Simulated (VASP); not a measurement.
Here is a VASP 6.6.1 calculation.

File POSCAR:

```
ZrB2
1.0
    3.1860356768      0.0000000000      0.0000000000
   -1.5930178384      2.7591878335      0.0000000000
    0.0000000000      0.0000000000      3.5648850884
Zr B
1 2
Direct
    0.0000000000      0.0000000000      0.0000000000
    0.3333333333      0.6666666667      0.5000000000
    0.6666666667      0.3333333333      0.5000000000
```

INCAR.step1

```
SYSTEM = ZrB2
PREC = Accurate
ENCUT = 520
ISMEAR = 0
SIGMA = 0.05
LREAL = .FALSE.
LASPH = .TRUE.
NELM = 100
NBANDS = 16
GGA = PE
ALGO = Normal
EDIFF = 1E-4
LWAVE = .TRUE.
LCHARG = .FALSE.
```

INCAR.step2

```
SYSTEM = ZrB2
PREC = Accurate
ENCUT = 520
EDIFF = 1E-6
ISMEAR = 0
SIGMA = 0.05
LREAL = .FALSE.
LASPH = .TRUE.
NELM = 100
ALGO = Normal
ISIF = 2
LWAVE = .FALSE.
LCHARG = .FALSE.
METAGGA = R2SCAN
LMIXTAU = .TRUE.
LUSE_VDW = .TRUE.
IVDW_NL = 2
BPARAM = 11.95
CPARAM = 0.0093
NBANDS = 16
ISTART = 1
```

The input KPOINTS:

```
Automatic mesh
0
G
  8 8 8
  0 0 0
```

Potentials or basis: VASP PAW PBE potentials, release 64 (Zr_sv, B).

Launch:

```bash
$ cat potpaw_PBE.64/Zr_sv/POTCAR potpaw_PBE.64/B/POTCAR > POTCAR
$ cp INCAR.step1 INCAR
$ mpirun -np 1 vasp_std > vasp.out
$ cp INCAR.step2 INCAR
$ mpirun -np 1 vasp_std > vasp.out
```

(1) Estimate the pressure.

(2) Estimate the band gap on the k mesh.

Results:

(1) -4.4 GPa.

(2) zero (bands 9 and 10 overlap by 0.67 eV).

Caveat: the cell stands under tension; the PAW data sets were made with another functional, which shifts forces and pressure a little.

Timing: the VASP run behind this (3 atoms in its input) took 46 s of wall time on one MPI rank of Intel Xeon 6975P-C (Granite Rapids). The host was shared, so the time is rough.
